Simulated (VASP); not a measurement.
Write the native input for VASP 6.6.1 that does the following.

| Property | Result |
| --- | --- |
| Task | relaxation of shape and atoms at fixed volume |
| Functional | PBE |
| Potentials or basis | VASP PAW PBE potentials, release 64 (Se) |
| Cutoff | 500 eV |
| k mesh | 16 × 16 × 15 |
| Occupations | fermi-dirac, width 0.1 eV |
| Spin | no spin polarisation |
| Dipole correction | no |
| Further INCAR settings | ALGO = Normal; EDIFF = 1e-07; IBRION = 2; EDIFFG = -0.005; NSW = 50; ISIF = 4 |

The structure of Se lies in POSCAR:

```
Se
1.0
    2.3077299384      0.0000000000      0.0000000000
   -1.1538649692      1.9985527517      0.0000000000
    0.0000000000      0.0000000000      1.9299851543
Se
1
Direct
    0.0000000000      0.0000000000      0.0000000000
```

This isn't the form of Se at room conditions, which is trigonal, of chains.

One way to write it, as run:

INCAR

```
SYSTEM = Se
PREC     = Accurate       ! precision mode
ENCUT    = 500            ! plane-wave cutoff, eV
EDIFF    = 1E-7           ! SCF threshold, eV
ISMEAR   = -1             ! smearing method
SIGMA    = 0.1            ! smearing width, eV
LREAL    = .False.        ! projectors in reciprocal space
LASPH    = .True.         ! aspherical terms in the spheres
NELM     = 120            ! most SCF steps
ALGO     = Normal         ! electronic algorithm
ISIF     = 4              ! what is computed and relaxed
LWAVE    = .False.        ! write WAVECAR
LCHARG   = .False.        ! write CHGCAR
GGA      = PE             ! functional
IBRION   = 2              ! ionic algorithm
NSW      = 50             ! ionic steps
EDIFFG   = -0.005         ! ionic threshold
GGA_COMPAT= .False.      
NELMIN   = 4
```

KPOINTS

```
Automatic mesh
0
Gamma
  16 16 15
  0 0 0
```

Potentials or basis: VASP PAW PBE potentials, release 64 (Se).

Launch:

```bash
$ cat potpaw_PBE.64/Se/POTCAR > POTCAR
$ mpirun -np 1 vasp_std > vasp.out
```

It gave:

```
Pressure after relaxing : 410.7 GPa
Band gap on the k mesh  : zero (bands 3 and 4 overlap by 19.91 eV)
```

Wall time 56 s on 1 thread of Intel Xeon 8481C, with other jobs on the host, peak memory 0.12 GiB.
